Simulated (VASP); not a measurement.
## Sb2I5: single point with PBE

Crystal: Sb2I5.

```
Sb I
1.0
     3.77691    6.54179    0.00000
    -3.77691    6.54179    0.00000
     0.00000   -4.36120    7.03542
Sb I
2 5
Direct
  0.19513 0.15068 0.51819
  0.78499 0.85793 0.50846
  0.74277 0.45587 0.27634
  0.93721 0.83161 0.23149
  0.55137 0.89447 0.76280
  0.30151 0.52339 0.69810
  0.96055 0.27034 0.76800
```

```json
{"Program": "VASP 6.6.1", "Task": "single point", "Functional": "PBE", "Potentials or basis": "VASP PAW PBE potentials, release 64 (Sb, I)", "Cutoff": "400 eV", "k mesh": "2 × 2 × 2", "Occupations": "fermi-dirac, width 0.1 eV", "Spin": "no spin polarisation", "Dipole correction": "no", "Further INCAR settings": "ALGO = Normal; EDIFF = 1e-06; NBANDS = 32"}
```

The pressure is 0.5 GPa. The largest force is 0.184 eV/Å and the band gap on the k mesh is zero (an odd number of electrons rules out a gap without spin polarisation).

Forces in eV/Å, atoms in the order of the input:
```
Sb   0.002  0.030 -0.012
Sb  -0.030 -0.013 -0.028
I   -0.014 -0.071 -0.007
I    0.181  0.029  0.015
I   -0.040  0.053  0.076
I   -0.085  0.007  0.009
I   -0.013 -0.035 -0.053
```

Stress tensor (GPa, compression positive):
```
-0.16 -0.23  0.06
-0.23  0.80  0.09
 0.06  0.09  0.83
```

Levels at points of the mesh, in eV from the Fermi level:
| k point | band 18 | band 19 | band 20 | band 21 | band 22 | band 23 | band 24 | band 25 | band 26 | band 27 |
| --- | --- | --- | --- | --- | --- | --- | --- | --- | --- | --- |
| (0.00, 0.00, 0.00) | -1.85 | -1.56 | -1.49 | -1.35 | -1.10 | 0.08 | 1.31 | 1.49 | 1.74 | 2.14 |
| (0.50, 0.00, 0.00) | -1.91 | -1.67 | -1.50 | -1.39 | -1.20 | -0.13 | 1.36 | 1.57 | 1.82 | 2.01 |
| (0.00, 0.50, 0.00) | -1.79 | -1.72 | -1.66 | -1.43 | -1.35 | -0.05 | 1.43 | 1.68 | 1.88 | 2.06 |
| (0.50, 0.50, 0.50) | -1.75 | -1.68 | -1.58 | -1.41 | -1.34 | 0.20 | 1.07 | 1.53 | 1.85 | 1.98 |
| (0.50, 0.50, 0.00) | -1.95 | -1.83 | -1.55 | -1.29 | -1.09 | 0.19 | 1.18 | 1.60 | 1.92 | 2.28 |
| (0.00, 0.50, 0.50) | -1.81 | -1.79 | -1.68 | -1.37 | -1.08 | -0.23 | 1.30 | 1.83 | 1.92 | 2.12 |
| (0.50, 0.00, 0.50) | -1.90 | -1.81 | -1.58 | -1.43 | -1.21 | -0.26 | 1.41 | 1.60 | 1.74 | 2.10 |
| (0.00, 0.00, 0.50) | -1.86 | -1.56 | -1.47 | -1.34 | -1.20 | 0.14 | 1.36 | 1.43 | 2.02 | 2.20 |

It took 87 s on 1 thread of Intel Xeon 8481C, on a shared host, peak memory 0.36 GiB.

Caveat: the k points lie up to 0.50 Å⁻¹ apart, too coarse for converged energies and pressures of a metal; spin-orbit coupling is left out, which moves the levels of the heavy elements; an odd number of electrons without spin polarisation forces a metal; a magnetic or distorted state may lie lower.
